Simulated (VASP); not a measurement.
Wanted: the native input for a VASP 6.6.1 run.

* Task: single point
* Functional: LDA
* Potentials or basis: VASP PAW LDA potentials, release 64 (Ta_pv, Mn_pv, B)
* Cutoff: 500 eV
* k mesh: 12 × 12 × 6
* Occupations: gaussian, width 0.2 eV
* Spin: collinear spin, ferromagnetic start
* Starting moments: [0.0, 2.35, 0.0, 0.0, 0.0, 0.0] μB
* Dipole correction: no
* Further INCAR settings: ALGO = Normal; EDIFF = 1e-06; NBANDS = 31

The structure of TaMnB4 lies in POSCAR:

```
TaMnB4
1.0
    3.0518270433      0.0000000000      0.0000000000
   -1.5259135217      2.6429597475      0.0000000000
    0.0000000000      0.0000000000      6.2816302184
Ta Mn B
1 1 4
Direct
    0.0000000000      0.0000000000      0.5000000000
    0.0000000000      0.0000000000      0.0000000000
    0.3333333333      0.6666666667      0.7658637647
    0.3333333333      0.6666666667      0.2341362353
    0.6666666667      0.3333333333      0.7658637647
    0.6666666667      0.3333333333      0.2341362353
```

These files were run (other wordings do the same):

INCAR

```
PREC     = Accurate       # precision mode
ENCUT    = 500            # plane-wave cutoff, eV
EDIFF    = 1E-6           # SCF threshold, eV
ISMEAR   = 0              # smearing method
SIGMA    = 0.2            # smearing width, eV
LREAL    = False          # projectors in reciprocal space
LASPH    = True           # aspherical terms in the spheres
NELM     = 200            # most SCF steps
ALGO     = Normal         # electronic algorithm
ISIF     = 2              # what is computed and relaxed
LWAVE    = False          # write WAVECAR
LCHARG   = False          # write CHGCAR
ISPIN    = 2              # spin polarisation
MAGMOM   = 0 2.35 0 0 0 0 # initial moments
LORBIT   = 11             # projections on sites
LMAXMIX  = 4              # l up to which the mixer works
NBANDS   = 31             # bands
GGA_COMPAT= False
```

KPOINTS

```
Automatic mesh
0
Gamma
  12 12 6
```

Potentials or basis: VASP PAW LDA potentials, release 64 (Ta_pv, Mn_pv, B).

Command:

```bash
$ cat potpaw_LDA.64/Ta_pv/POTCAR potpaw_LDA.64/Mn_pv/POTCAR potpaw_LDA.64/B/POTCAR > POTCAR
$ mpirun -np 1 vasp_std > vasp.out
```

Results of the run:

```
Pressure                                              : -12.9 GPa
Largest force                                         : 0.074 eV/Å
Net moment                                            : 2.06 μB per cell
Site moments                                          : Ta -0.02; Mn +2.03; B +0.00 μB
Valence electrons inside the program's atomic spheres : Ta 9.08; Mn 11.91; B 1.98
```

Caveat: the cell stands under tension; a cell with one magnetic atom can't hold antiferromagnetic order, which such compounds often take.

Run time: 4.6 min on 1 thread of Oxide Virtual Turin-like Processor, on a shared host, peak memory 0.26 GiB.
